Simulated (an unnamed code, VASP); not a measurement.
One calculation of Cu, two programs

Contents of INCAR:

```
PREC = Accurate ; ENCUT = 820
EDIFF = 1E-6 ; ISMEAR = 0
SIGMA = 0.1 ; LREAL = False
LASPH = True ; NELM = 120
ALGO = Normal ; ISIF = 2
LWAVE = False ; LCHARG = True
GGA = PE ; LELF = True
LVHAR = True ; NBANDS = 26
GGA_COMPAT = False
```

The input KPOINTS:

```
regular mesh
0
Gamma
  3 3 2
```

File POSCAR:

```
Cu
1.0
    2.5340966698      0.0000000000      0.0000000000
   -1.2670483349      2.1945920917      0.0000000000
    0.0000000000      0.0000000000      4.1125710000
Cu
2
Direct
    0.3333333333      0.6666666667      0.2500000000
    0.6666666667      0.3333333333      0.7500000000
```

Input for the unnamed code:

```yaml
crystal:
  lattice:
    - [2.5340966698, 0.0, 0.0]
    - [-1.2670483349, 2.1945920917, 0.0]
    - [0.0, 0.0, 4.112571]
  atoms:
    - { symbol: Cu, position: [0.3333333333, 0.6666666667, 0.25] }
    - { symbol: Cu, position: [0.6666666667, 0.3333333333, 0.75] }
  symmetry: { tolerance: 0.001 }
basis:
  ecutwfc: 420
kpoints:
  mp_grid: { grid: [3, 3, 2] }
hamiltonian:
  xc: pbe
scf:
  occupations: { method: gaussian, width: 0.1 }
  max_iter: 58
output:
  forces: true
  stress: true
  eigenvalues: true
```

Alike in both runs: task single point; functional PBE; k mesh 3 × 3 × 2; occupations gaussian, width 0.1 eV; no spin polarisation.

```csv
,VASP,unnamed code
version,VASP 6.6.1,unnamed code
potentials or method,"VASP PAW PBE potentials, release 64 (Cu_sv_GW)","scalar-relativistic, plane waves, PAW"
plane-wave cutoff (eV),820,420
valence electrons in the cell,38,38
```

```tsv
	VASP	unnamed code	unnamed code less VASP
gap on the k mesh at the Fermi level (eV)	none	none	-
pressure (GPa)	5.1	6.2	+1.11
traceless stress, the component that is largest in VASP (GPa)	1.59	1.52	-0.072
```

A gap of «none» marks a metal or a gap that the smearing closes. The functional is the same, so the differences come from potentials, cutoffs and numerics.

The k mesh is coarse, so the values compare programs but aren't converged.

Run times:

|  | unnamed code | VASP |
| --- | --- | --- |
| wall time | 1.1 s | not given |
| run on | 1 thread | 1 core |
| processor | not recorded | Intel Xeon Platinum 8259CL (Skylake/Cascade Lake) |
| launch command | `dft run input.yaml --threads 1 --pin off --max-ram 1331MiB --backend cpu --events-out ev --progress --plain --runs-dir out` | `mpirun -np 1 vasp_std > vasp.out` |

Each time is that of a single run on a host shared with other jobs, which can slow it. A run may also have computed things that aren't shown. The unnamed code was a development build. These times show the scale of the cost.
